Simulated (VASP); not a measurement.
Here is a VASP 6.6.1 calculation.

INCAR

```
SYSTEM = B6P6H
PREC = Accurate
ENCUT = 420
EDIFF = 1E-6
ISMEAR = 0
SIGMA = 0.05
LREAL = .False.
LASPH = .True.
NELM = 120
ALGO = Normal
ISIF = 2
LWAVE = .False.
LCHARG = .True.
GGA = PS
LELF = .True.
LVHAR = .True.
NELECT = 48.0
NBANDS = 36
GGA_COMPAT = .False.
```

KPOINTS

```
regular mesh
0
Gamma
  4 6 6
  0 0 0
```

Contents of POSCAR:

```
B6P6H
1.0
    0.0000000000      0.0000000000      5.2744374064
    4.7689499976     -2.7533545648      0.0000000000
    0.0000000000      5.5067091297      0.0000000000
B P H
6 6 1
Direct
    0.5004522514      0.3333333333      0.3333333333
    0.5004522514      0.0000000000      0.6666666667
    0.5004522514      0.6666666667      1.0000000000
    0.0004522514      1.0000000000      0.3333333333
    0.0004522514      0.6666666667      0.6666666667
    0.0004522514      0.3333333333      1.0000000000
    0.8745477486      0.3333333333      0.3333333333
    0.8745477486      0.0000000000      0.6666666667
    0.8745477486      0.6666666667      1.0000000000
    0.3745477486      1.0000000000      0.3333333333
    0.3745477486      0.6666666667      0.6666666667
    0.3745477486      0.3333333333      1.0000000000
   -0.6662144153      1.1388888889      0.1944444444
```

Potentials or basis: VASP PAW PBE potentials, release 64 (B, P, H).

Command:

```sh
$ cat potpaw_PBE.64/B/POTCAR potpaw_PBE.64/P/POTCAR potpaw_PBE.64/H/POTCAR > POTCAR
$ mpirun -np 1 vasp_std > vasp.out
```

Predict the largest force.

6.030 eV/Å.

Forces on the atoms (eV/Å):
```
B    1.524 -0.285  1.116
B    0.368  0.339  0.625
B    0.147 -0.030  0.466
B   -0.046  0.050 -0.465
B    0.071  0.065 -0.397
B   -0.017  0.010 -0.254
P   -0.315 -0.096  0.216
P    0.016  0.006  0.237
P   -0.026 -0.006  0.239
P   -3.936  4.568 -0.011
P   -0.282 -0.079 -0.703
P    0.578 -1.351 -0.375
H    1.920 -3.191 -0.695
```

Caveat: the cell carries a net charge on a neutralising background, which shifts energy and pressure; the PAW data sets were made with another functional, which shifts forces and pressure a little.

Time and hardware: the PBEsol single point behind this (13 atoms in its input) took 5 min of wall time on one MPI rank of AMD EPYC 9755. The host was shared with other jobs, which can slow a run.
